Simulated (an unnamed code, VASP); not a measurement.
One calculation of MnSe, two programs

The input INCAR:

```
  PREC = Accurate
  ENCUT = 520
  EDIFF = 1E-6
  ISMEAR = 0
  SIGMA = 0.2
  LREAL = False
  LASPH = True
  NELM = 150
  ALGO = Normal
  ISIF = 2
  LWAVE = False
  LCHARG = False
  ISPIN = 2
  MAGMOM = 3.93 0
  LORBIT = 11
  LMAXMIX = 4
  NBANDS = 20
```

The input KPOINTS:

```
regular mesh
0
Gamma
  14 14 14
```

The input POSCAR:

```
MnSe
1.0
    0.0000000000      2.5368966552      2.5368966552
    2.5368966552      0.0000000000      2.5368966552
    2.5368966552      2.5368966552      0.0000000000
Mn Se
1 1
Direct
    0.0000000000      0.0000000000      0.0000000000
    0.5000000000      0.5000000000      0.5000000000
```

Input for the unnamed code:

```yaml
crystal:
  lattice:
    - [0.0, 2.5368966552, 2.5368966552]
    - [2.5368966552, 0.0, 2.5368966552]
    - [2.5368966552, 2.5368966552, 0.0]
  atoms:
    - { symbol: Mn, position: [0.0, 0.0, 0.0], spin: 3.93 }
    - { symbol: Se, position: [0.5, 0.5, 0.5] }
basis:
  ecutwfc: 420
kpoints:
  mp_grid: { grid: [14, 14, 14] }
hamiltonian:
  xc: lda
scf:
  occupations: { method: gaussian, width: 0.2 }
output:
  forces: true
  stress: true
  eigenvalues: true
  populations: true
magnetization:
  spin_polarized: true
```

Alike in both runs: task single point; functional LDA; k mesh 14 × 14 × 14; occupations gaussian, width 0.2 eV; collinear spin.

|  | VASP | unnamed code |
| --- | --- | --- |
| version | VASP 6.6.1 | unnamed code |
| potentials or method | VASP PAW LDA potentials, release 64 (Mn_pv, Se) | scalar-relativistic, plane waves, PAW |
| plane-wave cutoff (eV) | 520 | 420 |
| valence electrons in the cell | 19 | 31 |

|  | VASP | unnamed code | unnamed code less VASP |
| --- | --- | --- | --- |
| gap on the k mesh at the Fermi level (eV) | none | none | - |
| pressure (GPa) | 1.0 | 1.6 | +0.64 |
| net moment per atom (μB) | 1.89 | 1.94 | +0.043 |
| size of the moment on the site where the two differ most (μB) | 0.06 | 0.06 | +0.009 |

LDA's correlation is that of Perdew and Zunger in VASP and of Perdew and Wang (1992) in the unnamed code. Site moments also hang on the region over which each program counts them. A gap of «none» marks a metal or a gap that the smearing closes. VASP's potentials hold 19 valence electrons a cell and the unnamed code's 31, so a difference there can come from the potentials and not from the codes.

How long it took:

- unnamed code: 8.4 s of wall time on 1 thread of an Arm Neoverse V2, started by `dft run input.yaml --threads 1 --pin off --max-ram 3072MiB --backend cpu --events-out ev --progress --plain --runs-dir out`.

Each run was timed once on a shared host, so it is rough. A run may also have computed things that aren't shown. The unnamed code was a development build.
